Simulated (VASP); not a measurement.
Wanted: the native input for a VASP 6.6.1 run.

* Task: single point
* Functional: PBE
* Potentials or basis: VASP PAW PBE potentials, release 64 (Mo_sv, Ru_pv)
* Cutoff: 400 eV
* k mesh: 1 × 1 × 1
* Occupations: methfessel-paxton, width 0.1 eV
* Spin: no spin polarisation
* Dipole correction: no
* Further INCAR settings: LREAL = Auto; ALGO = Normal; EDIFF = 1e-06; NBANDS = 238

The structure of Mo30Ru (a cell with a defect) lies in POSCAR:

```
Mo30Ru
1.0
    0.0000000000      6.3226243300      6.3226243300
    6.3226243300      0.0000000000      6.3226243300
    6.3226243300      6.3226243300      0.0000000000
Mo Ru
30 1
Direct
   -0.0009720938     -0.0005254774     -0.0007033233
    0.1229006340      0.1233602196      0.1231786481
    0.2462287614      0.2466925002      0.2465003683
   -0.0032416217     -0.0028057546      0.5034617911
    0.1258773304      0.1263278776      0.6237680137
    0.2528292526      0.2532832504      0.7407453888
    0.3744068316      0.3748555985      0.8761649580
   -0.0032557482      0.5036594666     -0.0029945276
    0.1258728420      0.6239681088      0.1261452583
    0.2528365445      0.7409134909      0.2531051470
    0.3744268401      0.8763379800      0.3746589925
    0.0120928765      0.4947257442      0.4945491966
    0.1234043270      0.6234938467      0.6233009559
    0.2484084878      0.7507246944      0.7505394511
    0.3730616155      0.8753570053      0.8751718487
    0.5032055263     -0.0028077184     -0.0029953599
    0.6235210731      0.1263323683      0.1261383761
    0.7404721573      0.2532904069      0.2531124780
    0.8758898547      0.3748671928      0.3746718733
    0.4942706186      0.0125401373      0.4945512351
    0.6230358136      0.1238527923      0.6232995898
    0.7502700900      0.2488605228      0.7505325588
    0.8749102999      0.3735041052      0.8751725508
    0.4942966922      0.4947449381      0.0123185823
    0.6230441556      0.6234841789      0.1236484988
    0.7502664813      0.7507240669      0.2486736674
    0.8748945837      0.8753644148      0.3733264110
    0.6272799167      0.6277249137      0.6275321823
    0.7487620387      0.7492066795      0.7490059202
    0.8752761278      0.8757313741      0.8755328397
    0.5039358050      0.5044067686      0.5042277547
```

These files were run (other wordings do the same):

INCAR

```
SYSTEM = Mo30Ru
  PREC = Accurate
  ENCUT = 400
  EDIFF = 1E-6
  ISMEAR = 1
  SIGMA = 0.1
  LREAL = Auto
  LASPH = .True.
  NELM = 120
  ALGO = Normal
  ISIF = 2
  LWAVE = .False.
  LCHARG = .False.
  GGA = PE
  NBANDS = 238
  GGA_COMPAT = .False.
```

KPOINTS

```
regular mesh
0
Gamma
  1 1 1
  0 0 0
```

Potentials or basis: VASP PAW PBE potentials, release 64 (Mo_sv, Ru_pv).

The run is started by

```sh
$ cat potpaw_PBE.64/Mo_sv/POTCAR potpaw_PBE.64/Ru_pv/POTCAR > POTCAR
$ mpirun -np 1 vasp_gam > vasp.out
```

Results of the run:

```json
{
  "Pressure": "-14.1 GPa",
  "Largest force": "0.019 eV/Å"
}
```

Caveat: the k points lie up to 0.86 Å⁻¹ apart.

Wall time 8.6 min on 1 thread of Intel Xeon 8259CL, on a shared host, peak memory 0.48 GiB.
